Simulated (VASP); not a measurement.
## Ir: relaxation of the atoms with PBE

The system is Ir, a slab with vacuum.

```
Ir
1.0
     5.47394    0.00000    0.00000
    -2.73697    4.74057    0.00000
     0.00000    0.00000   23.70418
Ir
16
Cartesian
  1.3685 0.7901 8.5000
  0.0000 3.1604 8.5000
  4.1055 0.7901 8.5000
  2.7370 3.1604 8.5000
  2.7370 1.5802 10.7347
  1.3685 3.9505 10.7347
  0.0000 1.5802 10.7347
  -1.3685 3.9505 10.7347
  -1.3685 2.3703 12.9695
  0.0000 0.0000 12.9695
  1.3685 2.3703 12.9695
  2.7370 0.0000 12.9695
  0.0000 3.1604 15.2042
  1.3685 0.7901 15.2042
  2.7370 3.1604 15.2042
  4.1055 0.7901 15.2042
```

- Program: VASP 6.6.1
- Task: relaxation of the atoms
- Functional: PBE
- Potentials or basis: VASP PAW PBE potentials, release 64 (Ir)
- Cutoff: 520 eV
- k mesh: 6 × 6 × 1
- Occupations: gaussian, width 0.1 eV
- Spin: no spin polarisation
- Dipole correction: yes
- Atoms held fixed (from 0): [0, 1, 2, 3, 4, 5, 6, 7]
- Further INCAR settings: LREAL = Auto; ALGO = Normal; EDIFF = 1e-06; IBRION = 2; EDIFFG = -0.03; NSW = 90

The energy gained by relaxing is 3.9 meV/atom and the ionic steps are 5. The band gap on the k mesh is zero (bands 72 and 73 overlap by 1.27 eV).

The path:
```
step  energy change (eV)  largest force on free atoms (eV/Å)  pressure (GPa)
   1              0.0000                              0.4379           -4.03
   2             -0.0277                              0.2217           -3.74
   3             -0.0343                              0.3060           -3.51
   4             -0.0519                              0.1897           -3.29
   5             -0.0630                              0.0139           -2.98
```

Final structure:
```
Ir
1.0
     5.47394    0.00000    0.00000
    -2.73697    4.74057    0.00000
     0.00000    0.00000   23.70418
Ir
16
Direct
  0.33333 0.16667 0.35859
  0.33333 0.66667 0.35859
  0.83333 0.16667 0.35859
  0.83333 0.66667 0.35859
  0.66667 0.33333 0.45286
  0.66667 0.83333 0.45286
  0.16667 0.33333 0.45286
  0.16667 0.83333 0.45286
  0.00000 0.50000 0.54576
  0.00000 0.00000 0.54576
  0.50000 0.50000 0.54576
  0.50000 0.00000 0.54576
  0.33333 0.66667 0.63842
  0.33333 0.16667 0.63842
  0.83333 0.66667 0.63842
  0.83333 0.16667 0.63842
```

Levels at points of the mesh, in eV from the Fermi level:
| k point | band 69 | band 70 | band 71 | band 72 | band 73 | band 74 | band 75 | band 76 | band 77 | band 78 |
| --- | --- | --- | --- | --- | --- | --- | --- | --- | --- | --- |
| (0.00, 0.00, 0.00) | 0.59 | 0.59 | 0.59 | 0.73 | 0.73 | 0.83 | 0.83 | 0.83 | 1.08 | 1.08 |
| (0.50, 0.00, 0.00) | -0.85 | -0.85 | -0.84 | -0.84 | -0.55 | -0.55 | 0.05 | 0.05 | 0.21 | 0.21 |

It took 5.5 min on 1 × NVIDIA H100 80GB with 1 thread of Intel Xeon 8481C, on a shared host, peak memory 1.5 GiB.

Caveat: spin-orbit coupling is left out, which moves the levels of the heavy elements.
